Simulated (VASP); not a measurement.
# In2SnTe3 (P-4m2) in VASP: a series of runs

The runs below take In2SnTe3 through single point, with PBE, LDA.

All numbers are computed with VASP 6.6.1; they aren't measurements. Logs are shortened: lines on timing, memory, paths and dates and some standing lists are left out, and cuts for length are marked.

## 1. The cell of the first run

It takes space group P-4m2 (No. 115, tetragonal). The conventional cell has a = 4.370 Å, b = 4.370 Å, c = 10.464 Å, α = 90.00°, β = 90.00°, γ = 90.00°. Within 4.1 Å of In (site symmetry 2mm) lie 5 Te at 3.05 to 3.13 Å and 4 In at 4.02 Å. Within 4.1 Å of Sn (site symmetry -4m2) lie 8 Te at 3.09 to 4.10 Å. Within 4.1 Å of Te (site symmetry 2mm) lie 5 In at 3.05 to 3.13 Å and 2 Sn at 4.10 Å and 2 Te at 4.10 Å. Te (site symmetry -4m2) has 4 Sn at 3.09 Å and 4 Te at 4.10 Å within 4.1 Å.

The cell was generated, and may not be a known phase.

## 2. Single point, PBE

Input file INCAR:

```
PREC = Accurate
ENCUT = 520
EDIFF = 1E-7
ISMEAR = 0
SIGMA = 0.1
LREAL = False
LASPH = True
NELM = 60
ALGO = Normal
ISIF = 2
LWAVE = False
LCHARG = False
GGA = PE
NBANDS = 38
```

Input file KPOINTS:

```
Automatic mesh
0
Gamma
  10 10 4
```

Input file POSCAR:

```
In2SnTe3
1.0
    4.3699455183      0.0000000000      0.0000000000
    0.0000000000      4.3699455183      0.0000000000
    0.0000000000      0.0000000000     10.4639316250
In Sn Te
2 1 3
Direct
    0.0000000000      0.5000000000      0.6231604357
    0.5000000000      0.0000000000      0.3768395643
    0.0000000000      0.0000000000      0.0000000000
    0.0000000000      0.5000000000      0.3313863436
    0.5000000000      0.0000000000      0.6686136564
    0.5000000000      0.5000000000      0.0000000000
```

Potentials or basis: VASP PAW PBE potentials, release 64 (In_d, Sn_d, Te).

On the command line:

```sh
> cat potpaw_PBE.64/In_d/POTCAR potpaw_PBE.64/Sn_d/POTCAR potpaw_PBE.64/Te/POTCAR > POTCAR
> mpirun -np 1 vasp_std > vasp.out
```

OUTCAR:

```text
PREC = Accurate
   ENCUT = 520
   EDIFF = 1E-7
   ISMEAR = 0
   LREAL = False
   LASPH = True
   NELM = 60
   ISIF = 2
   GGA = PE

 ion  position               nearest neighbor table
   1  0.000  0.500  0.623-   4 3.05   5 3.13   5 3.13   5 3.13   5 3.13   2 4.02   2 4.02   2 4.02
                             2 4.02
   2  0.500  0.000  0.377-   5 3.05   4 3.13   4 3.13   4 3.13   4 3.13   1 4.02   1 4.02   1 4.02
                             1 4.02
   3  0.000  0.000  0.000-   6 3.09   6 3.09   6 3.09   6 3.09
   4  0.000  0.500  0.331-   1 3.05   2 3.13   2 3.13   2 3.13   2 3.13
   5  0.500  0.000  0.669-   2 3.05   1 3.13   1 3.13   1 3.13   1 3.13
   6  0.500  0.500  0.000-   3 3.09   3 3.09   3 3.09   3 3.09

  LATTYP: Found a simple tetragonal cell.
 ALAT       =     4.3699455183
 C/A-ratio  =     2.3945222157

  Lattice vectors:

 A1 = (   4.3699455183,   0.0000000000,   0.0000000000)
 A2 = (   0.0000000000,   4.3699455183,   0.0000000000)
 A3 = (   0.0000000000,   0.0000000000,  10.4639316250)

Analysis of symmetry for initial positions (statically):
=====================================================================
 Subroutine PRICEL returns:
 Original cell was already a primitive cell.

 Routine SETGRP: Setting up the symmetry group for a
 simple tetragonal supercell.

 Subroutine GETGRP returns: Found  8 space group operations
 (whereof  8 operations were pure point group operations)
 out of a pool of 16 trial point group operations.

The static configuration has the point symmetry D_2d.

Analysis of symmetry for dynamics (positions and initial velocities):
=====================================================================
 Subroutine PRICEL returns:
 Original cell was already a primitive cell.

 Routine SETGRP: Setting up the symmetry group for a
 simple tetragonal supercell.

 Subroutine GETGRP returns: Found  8 space group operations
 (whereof  8 operations were pure point group operations)
 out of a pool of 16 trial point group operations.

The dynamic configuration has the point symmetry D_2d.

 Subroutine INISYM returns: Found  8 space group operations
 (whereof  8 operations are pure point group operations),
 and found     1 'primitive' translations

----------------------------------------------------------------------------------------

                                     Primitive cell

  volume of cell :     199.8237

  direct lattice vectors                    reciprocal lattice vectors
     4.369945518  0.000000000  0.000000000     0.228835805  0.000000000  0.000000000
     0.000000000  4.369945518  0.000000000     0.000000000  0.228835805  0.000000000
     0.000000000  0.000000000 10.463931625     0.000000000  0.000000000  0.095566374

  length of vectors
     4.369945518  4.369945518 10.463931625     0.228835805  0.228835805  0.095566374

  position of ions in fractional coordinates (direct lattice)
     0.000000000  0.500000000  0.623160436
     0.500000000  0.000000000  0.376839564
     0.000000000  0.000000000  0.000000000
     0.000000000  0.500000000  0.331386344
     0.500000000  0.000000000  0.668613656
     0.500000000  0.500000000  0.000000000

  ion indices of the primitive-cell ions
   primitive index   ion index
                 1           1
                 2           2
                 3           3
                 4           4
                 5           5
                 6           6

----------------------------------------------------------------------------------------

 KPOINTS: Automatic mesh

Automatic generation of k-mesh.
 Grid dimensions read from file:
 generate k-points for:   10   10    4

 Generating k-lattice:

  Cartesian coordinates                     Fractional coordinates (reciprocal lattice)
     0.022883580  0.000000000  0.000000000     0.100000000  0.000000000  0.000000000
     0.000000000  0.022883580  0.000000000     0.000000000  0.100000000  0.000000000
     0.000000000  0.000000000  0.023891593     0.000000000  0.000000000  0.250000000

  Length of vectors
     0.022883580  0.022883580  0.023891593

  Shift w.r.t. Gamma in fractional coordinates (k-lattice)
     0.000000000  0.000000000  0.000000000

 Subroutine IBZKPT returns following result:
 ===========================================

 Found     63 irreducible k-points:

 Following reciprocal coordinates:
            Coordinates               Weight
  0.000000  0.000000  0.000000      1.000000
  0.100000  0.000000  0.000000      4.000000
  0.200000  0.000000  0.000000      4.000000
  0.300000  0.000000  0.000000      4.000000
  0.400000  0.000000  0.000000      4.000000
  0.500000  0.000000  0.000000      2.000000
[... 16 lines left out ...]
  0.100000  0.000000  0.250000      8.000000
  0.200000  0.000000  0.250000      8.000000
 [... further k-points ...]
   k-points           NKPTS =     63   k-points in BZ     NKDIM =     63   number of bands    NBANDS=     38
   number of dos      NEDOS =    301   number of ions     NIONS =      6
   total plane-waves  NPLWV = 103680
   dimension x,y,z NGX =    36 NGY =   36 NGZ =   80
   dimension x,y,z NGXF=    72 NGYF=   72 NGZF=  160
   ions per type =               2   1   3
   NGX,Y,Z   is equivalent  to a cutoff of  13.70, 13.70, 12.71 a.u.
   NGXF,Y,Z  is equivalent  to a cutoff of  27.39, 27.39, 25.42 a.u.
 SYSTEM =  unknown system
   PREC   = accura    normal or accurate (medium, high low for compatibility)
   ISTART =      0    job   : 0-new  1-cont  2-samecut
   ICHARG =      2    charge: 1-file 2-atom 10-const
   ISPIN  =      1    spin polarized calculation?
   LNONCOLLINEAR =      F non collinear calculations
   LSORBIT =      F    spin-orbit coupling
   LASPH  =      T    aspherical Exc in radial PAW
   ENCUT  =  520.0 eV  38.22 Ry    6.18 a.u.   8.13  8.13 19.46*2*pi/ulx,y,z
   NELM   =     60;   NELMIN=  2; NELMDL= -5     # of ELM steps
   EDIFF  = 0.1E-06   stopping-criterion for ELM
   LREAL  =      F    real-space projection
   EDIFFG = 0.1E-05   stopping-criterion for IOM
   NSW    =      0    number of steps for IOM
   IBRION =     -1    ionic relax: 0-MD 1-quasi-New 2-CG
   NFREE  =      0    steps in history (QN), initial steepest desc. (CG)
   ISIF   =      2    stress and relaxation
   ISYM   =      2    0-nonsym 1-usesym 2-fastsym
   POTIM  = 0.5000    time-step for ionic-motion
   TEBEG  =    0.0;   TEEND  =   0.0 temperature during run
   PSTRESS=    0.0 pullay stress
   NELECT =      58.0000    total number of electrons
   NUPDOWN=      -1.0000    fix difference up-down
   EMIN   =  10.00;   EMAX   =-10.00  energy-range for DOS
   EFERMI =   0.00;   METHOD = LEGACY
   ISMEAR =     0;   SIGMA  =   0.10  broadening in eV -4-tet -1-fermi 0-gaus
   EFERMI_NEDOS =   21; number of points for ismear=-14 and -15
   IALGO  =     38    algorithm
   IMIX   =      4    mixing-type and parameters
     AMIX     =   0.40;   BMIX     =  1.00
     AMIX_MAG =   1.60;   BMIX_MAG =  1.00
  volume/ion in A,a.u.               =      33.30       224.75
  Fermi-wavevector in a.u.,A,eV,Ry     =   1.083932  2.048334 15.985588  1.174908
  Thomas-Fermi vector in A             =   2.220009
   LORBIT       =      0    0 simple, 1 ext, 2 COOP (PROOUT), +10 PAW based schemes
   GGA     = PE    functional components
   LHFCALC =     F    Hartree Fock is set to
   AEXX    =    0.0000 exact exchange contribution
   IVDW    =     0    specifies the selected vdW correction
   LEPSILON=     F    determine dielectric tensor
   LRPA    =     F    only Hartree local field effects (RPA)
 non-spin polarized calculation
 Gauss-broadening in eV      SIGMA  =   0.10
  energy-cutoff  :      520.00
  volume of cell :      199.82
 maximum number of plane-waves:      5456
 NGX is ok and might be reduce to    36

 number of electron      57.9999983 magnetization

 Free energy of the ion-electron system (eV)
  ---------------------------------------------------
  ext. energy  EPLUGINS =         0.00000000
  ---------------------------------------------------
  free energy    TOTEN  =       -19.24990660 eV

  energy without entropy =      -19.23656004  energy(sigma->0) =      -19.24323332

 E-fermi :   5.6170     XC(G=0):  -9.1178

 val. band max:        5.6118437008   @ k =   0.2000   0.0000   0.0000
 cond. band min:       5.6244707511   @ k =   0.3000   0.3000   0.2500
 fundamental gap:      0.0126270503
 Fermi energy:         5.6170457441

 k-point     1 :       0.0000    0.0000    0.0000
  band No.  band energies     occupation
      1     -16.1765      2.00000
      2     -16.1258      2.00000
      3     -16.1258      2.00000
      4     -16.0353      2.00000
      5     -16.0329      2.00000
      6      -9.0490      2.00000
[... 30 lines left out ...]
     37      10.4469      0.00000
     38      10.8173      0.00000

 k-point     2 :       0.1000    0.0000    0.0000
  band No.  band energies     occupation
      1     -16.1760      2.00000
      2     -16.1261      2.00000
      3     -16.1258      2.00000
      4     -16.0361      2.00000
      5     -16.0322      2.00000
      6      -9.0425      2.00000
[... 30 lines left out ...]
     37      10.1597      0.00000
     38      10.5691      0.00000

 k-point     3 :       0.2000    0.0000    0.0000
  band No.  band energies     occupation
      1     -16.1747      2.00000
      2     -16.1268      2.00000
      3     -16.1257      2.00000
      4     -16.0380      2.00000
      5     -16.0303      2.00000
      6      -9.0249      2.00000
[... 30 lines left out ...]
     37       9.9455      0.00000
     38       9.9673      0.00000

 k-point     4 :       0.3000    0.0000    0.0000
  band No.  band energies     occupation
      1     -16.1732      2.00000
      2     -16.1277      2.00000
      3     -16.1257      2.00000
      4     -16.0403      2.00000
      5     -16.0280      2.00000
      6      -9.0010      2.00000
[... 30 lines left out ...]
     37       9.1817      0.00000
     38       9.1850      0.00000
[... 703 lines left out ...]
      4     -16.0354      2.00000
      5     -16.0329      2.00000
      6      -9.0490      2.00000
[... 30 lines left out ...]
     37      10.3928      0.00000
     38      10.5852      0.00000

 k-point    23 :       0.1000    0.0000    0.2500
  band No.  band energies     occupation
      1     -16.1760      2.00000
      2     -16.1261      2.00000
      3     -16.1258      2.00000
      4     -16.0361      2.00000
      5     -16.0322      2.00000
      6      -9.0425      2.00000
[... 30 lines left out ...]
     37      10.3526      0.00000
     38      10.5638      0.00000

 k-point    24 :       0.2000    0.0000    0.2500
  band No.  band energies     occupation
      1     -16.1747      2.00000
      2     -16.1268      2.00000
      3     -16.1257      2.00000
      4     -16.0380      2.00000
      5     -16.0303      2.00000
      6      -9.0249      2.00000
[... 30 lines left out ...]
     37       9.8966      0.00000
     38       9.9428      0.00000

 [... further k-points ...]
[... 5 lines left out ...]
  --------------------------------------------------------------------------------------
  -------------------------------------------------------------------------------------
  Total       -0.0076259     -0.0076259     -0.0096722      0.0000000     -0.0000000      0.0000000
  in kB       -0.0611442     -0.0611442     -0.0775512      0.0000000     -0.0000000      0.0000000
  external PRESSURE =      -0.0666132 kB  Pullay stress =       0.0000000 kB

 VOLUME and BASIS-vectors are now :
 -----------------------------------------------------------------------------
  energy-cutoff  :      520.00
  volume of cell :      199.82
      direct lattice vectors                 reciprocal lattice vectors
     4.369945518  0.000000000  0.000000000     0.228835805  0.000000000  0.000000000
     0.000000000  4.369945518  0.000000000     0.000000000  0.228835805  0.000000000
     0.000000000  0.000000000 10.463931625     0.000000000  0.000000000  0.095566374

 POSITION                                       TOTAL-FORCE (eV/Angst)
 -----------------------------------------------------------------------------------
      0.00000      2.18497      6.52071         0.000000     -0.000000      0.005903
      2.18497      0.00000      3.94322        -0.000000     -0.000000     -0.005903
      0.00000      0.00000      0.00000         0.000000     -0.000000      0.000000
      0.00000      2.18497      3.46760         0.000000      0.000000     -0.005359
      2.18497      0.00000      6.99633         0.000000     -0.000000      0.005359
      2.18497      2.18497      0.00000         0.000000      0.000000      0.000000
 -----------------------------------------------------------------------------------
    total drift:                                0.000000      0.000000      0.000000

  FREE ENERGIE OF THE ION-ELECTRON SYSTEM (eV)
  ---------------------------------------------------
  free  energy   TOTEN  =       -19.2499066007 eV

  energy  without entropy=      -19.2365600375  energy(sigma->0) =      -19.24323332
```

It took 4.1 min on 1 thread of Intel Xeon 6975P-C (Granite Rapids), shared host; peak memory 0.61 GiB.

What came out:

* Free energy: -19.2499 eV
* Pressure: 0.0 GPa
* Largest force: 0.006 eV/Å
* Band gap on the k mesh: zero (bands 29 and 30 overlap by 1.79 eV)

Forces in eV/Å, atoms in the order of the input:
```
In   0.000  0.000  0.006
In   0.000  0.000 -0.006
Sn   0.000  0.000  0.000
Te   0.000  0.000 -0.005
Te   0.000  0.000  0.005
Te   0.000  0.000  0.000
```

Levels at points of the mesh, in eV from the Fermi level:
| k point | band 25 | band 26 | band 27 | band 28 | band 29 | band 30 | band 31 | band 32 | band 33 | band 34 |
| --- | --- | --- | --- | --- | --- | --- | --- | --- | --- | --- |
| (0.00, 0.00, 0.00) | -2.20 | -2.20 | -1.77 | -1.77 | -1.62 | -0.47 | 1.85 | 3.47 | 3.55 | 3.90 |
| (0.50, 0.00, 0.00) | -1.28 | -1.18 | -0.83 | -0.41 | 0.41 | 0.86 | 1.08 | 1.41 | 1.56 | 2.42 |
| (0.50, 0.50, 0.00) | -4.40 | -3.63 | -3.62 | -1.27 | -1.27 | -0.89 | 0.77 | 2.63 | 2.63 | 3.26 |
| (0.00, 0.00, 0.50) | -2.52 | -2.52 | -1.63 | -1.63 | -1.27 | -0.60 | 1.90 | 2.98 | 3.13 | 3.79 |
| (0.50, 0.00, 0.50) | -1.18 | -0.86 | -0.71 | 0.39 | 0.70 | 0.88 | 1.04 | 1.28 | 1.31 | 1.89 |
| (0.50, 0.50, 0.50) | -4.02 | -3.46 | -3.45 | -1.55 | -1.55 | -1.09 | 0.44 | 3.51 | 3.51 | 3.85 |

Caveat: spin-orbit coupling is left out, which moves the levels of the heavy elements.

(Continued in part 2 of 2.)

The gap in the log of VASP goes by the Fermi energy; the results here count the filled bands.